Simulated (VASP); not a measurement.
Crystal: Si2P.

```
CELL_PARAMETERS angstrom
3.49838 0.00000 0.00000
0.00000 3.49838 0.00000
0.00000 0.00000 4.89689
ATOMIC_POSITIONS crystal
Si 0.00000 0.00000 0.75704
Si 0.00000 0.00000 0.24296
P 0.50000 0.50000 0.00000
```

The cell was generated, and may not be a known phase.

* Program: VASP 6.6.1
* Task: relaxation of cell and atoms
* Functional: PBE
* Potentials or basis: VASP PAW PBE potentials, release 64 (Si, P)
* Cutoff: 600 eV
* k mesh: 6 × 6 × 4
* Occupations: gaussian, width 0.1 eV
* Spin: no spin polarisation

At the start: pressure -6.8 GPa; volume 19.98 Å³/atom.

Question: Where does the relaxation end?

Answer: Over 15 steps the energy falls by 97.4 meV/atom and the volume is 16.28 Å³/atom (-18.5 %); space group P4/mmm (No. 123, to 0.1 Å) before and after.

Step by step:
```csv
step,energy change (eV),largest force (eV/Å),pressure (GPa),volume (Å³)
1,0.0000,0.1413,-6.85,59.93
2,-0.2235,0.4666,-0.69,52.79
3,-0.2251,0.5496,-0.13,52.27
4,-0.2512,0.3595,-0.72,51.74
5,-0.2417,0.8192,-0.45,50.19
6,-0.2685,0.0661,-0.66,51.10
7,-0.2685,0.1086,-0.65,51.05
8,-0.2764,0.0002,-0.13,50.14
9,-0.2814,0.0641,1.91,47.43
10,-0.2871,0.0859,0.60,49.09
11,-0.2892,0.1037,1.25,48.26
12,-0.2895,0.1096,1.10,48.48
13,-0.2890,0.0587,0.33,48.44
14,-0.2912,0.0302,0.71,48.46
15,-0.2923,0.0019,0.27,48.83
```

Final structure:
```yaml
crystal:
  lattice:
    - [3.14201, 0.00000, 0.00000]
    - [0.00000, 3.14201, 0.00000]
    - [0.00000, 0.00000, 4.94571]
  atoms:
    - { symbol: Si, position: [0.00000, 0.00000, 0.74134] }
    - { symbol: Si, position: [0.00000, 0.00000, 0.25866] }
    - { symbol: P, position: [0.50000, 0.50000, 0.00000] }
```

Caveat: the volume moved by over 15 % at a fixed basis, so the end points are rough; an odd number of electrons without spin polarisation forces a metal; a magnetic or distorted state may lie lower.

Run time: the PBE cell relaxation behind this (3 atoms in its input) took 1.8 min of wall time on one MPI rank of AMD EPYC 7R13. The command was `mpirun -np 1 vasp_std > vasp.out`. The host was shared with other jobs, which can slow a run.
